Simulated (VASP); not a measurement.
Crystal: Ho2Sb2N.

```xyz
10
Lattice="5.8387 0.0000 0.0000 0.0000 5.8387 0.0000 0.0000 0.0000 7.1104" Properties=species:S:1:pos:R:3 pbc="T T T"
Ho    4.2199    1.6188    0.0000
Ho    1.6188    4.2199    0.0000
Ho    1.3005    1.3005    3.5552
Ho    4.5382    4.5382    3.5552
Sb    0.0000    0.0000    1.3130
Sb    2.9194    2.9194    4.8682
Sb    2.9194    2.9194    2.2421
Sb    0.0000    0.0000    5.7973
N     0.0000    0.0000    3.5552
N     2.9194    2.9194    0.0000
```

The cell was generated, and may not be a known phase.

| Property | Result |
| --- | --- |
| Program | VASP 6.6.1 |
| Task | relaxation of cell and atoms |
| Functional | PBE |
| Potentials or basis | VASP PAW PBE potentials, release 64 (Ho_3, Sb, N), 4f in core |
| Cutoff | 600 eV |
| k mesh | 3 × 3 × 3 |
| Occupations | gaussian, width 0.2 eV |
| Spin | no spin polarisation |

At the start: pressure 40.7 GPa; volume 24.24 Å³/atom.

Problem. How do energy, volume and symmetry change on relaxing?

Solution. Over 13 steps the energy falls by 1144.4 meV/atom and the volume is 35.71 Å³/atom (+47.3 %); space group P4_2/mnm (No. 136, to 0.1 Å) before and after.

The path:
```
step  energy change (eV)  largest force (eV/Å)  pressure (GPa)  volume (Å³)
   1              0.0000                4.3733           40.72       242.40
   2             -2.7644                1.9340           -8.96       528.83
   3            -10.6890                2.2483           -1.02       353.56
   4            -10.7239                2.2048           -0.29       348.30
   5            -10.7328                2.1668            0.31       344.26
   6            -11.3822                0.4875           -0.12       352.60
   7            -11.4096                0.1070           -0.01       354.78
   8            -11.4229                0.1372            0.04       354.79
   9            -11.4316                0.1850            0.14       354.76
  10            -11.4408                0.0923           -0.07       356.72
  11            -11.4426                0.0986           -0.21       358.14
  12            -11.4416                0.1213            0.25       355.87
  13            -11.4442                0.0059           -0.01       357.12
```

Final structure:
```
Ho Sb N
1.0
     6.77318    0.00000    0.00000
     0.00000    6.77318    0.00000
     0.00000    0.00000    7.78456
Ho Sb N
4 4 2
Direct
  0.72123 0.27877 0.00000
  0.27877 0.72123 0.00000
  0.22123 0.22123 0.50000
  0.77877 0.77877 0.50000
  0.00000 0.00000 0.20523
  0.50000 0.50000 0.70523
  0.50000 0.50000 0.29477
  0.00000 0.00000 0.79477
  0.00000 0.00000 0.50000
  0.50000 0.50000 0.00000
```

Caveat: the volume moved by over 15 % at a fixed basis, so the end points are rough; the run has no spin polarisation.

Cost: the PBE cell relaxation behind this (10 atoms in its input) needed 11 min of wall time on one MPI rank of Intel Xeon 6975P-C (Granite Rapids). Command: `mpirun -np 1 vasp_std > vasp.out`. The host was shared with other jobs, which can slow a run.
